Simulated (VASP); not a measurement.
Write the native input for VASP 6.6.1 that does the following.

```
Task                   : relaxation of cell and atoms
Functional             : PBE
Potentials or basis    : VASP PAW PBE potentials, release 64 (Cu, N)
Cutoff                 : 600 eV
k mesh                 : 5 × 5 × 5
Occupations            : fermi-dirac, width 0.05 eV
Spin                   : no spin polarisation
Target pressure        : 2 GPa
Dipole correction      : no
Further INCAR settings : ALGO = Normal; EDIFF = 1e-07; IBRION = 2; EDIFFG = -0.01; NSW = 60; ISIF = 3
```

The structure of Cu3N lies in POSCAR:

```
Cu3N
1.0
    3.8070000000      0.0000000000      0.0000000000
    0.0000000000      3.8070000000      0.0000000000
    0.0000000000      0.0000000000      3.8070000000
Cu N
3 1
Direct
    0.0000000000      0.0000000000      0.5000000000
    0.0000000000      0.5000000000      0.0000000000
    0.5000000000      0.0000000000      0.0000000000
    0.0000000000      0.0000000000      0.0000000000
```

These files were run (other wordings do the same):

INCAR

```
SYSTEM = Cu3N
ALGO = Normal ; EDIFF = 1E-7
EDIFFG = -0.01 ; ENCUT = 600
GGA = PE ; GGA_COMPAT = .FALSE.
IBRION = 2 ; ISIF = 3
ISMEAR = -1 ; LASPH = .TRUE.
LCHARG = .FALSE. ; LREAL = .FALSE.
LWAVE = .FALSE. ; NELM = 120
NELMIN = 4 ; NSW = 60
PREC = Accurate ; PSTRESS = 20.0
SIGMA = 0.05
```

KPOINTS

```
k-points
0
G
  5 5 5
  0 0 0
```

Potentials or basis: VASP PAW PBE potentials, release 64 (Cu, N).

Launch:

```console
$ cat potpaw_PBE.64/Cu/POTCAR potpaw_PBE.64/N/POTCAR > POTCAR
$ mpirun -np 1 vasp_std > vasp.out
```

It gave:

The relaxed volume is 13.83 Å³/atom, the relaxed cell is a = 3.810 Å, b = 3.810 Å, c = 3.810 Å, α = 90.00°, β = 90.00°, γ = 90.00° and the space group after relaxing (to 0.1 Å) is Pm-3m (No. 221). The energy change on relaxing (the run minimises the enthalpy) is -0.4 meV/atom and the ionic steps are 3. The pressure after relaxing is 2.0 GPa and the band gap on the k mesh is 1.37 eV (least direct gap 1.81 eV).

Caveat: the cell is relaxed towards a set pressure, so the run minimises the enthalpy, not the energy; an odd mesh through Γ misses points on the zone boundary, where band edges can lie.

It took 65 s on 1 thread of Intel Xeon 8259CL (shared host), peak memory 0.17 GiB.
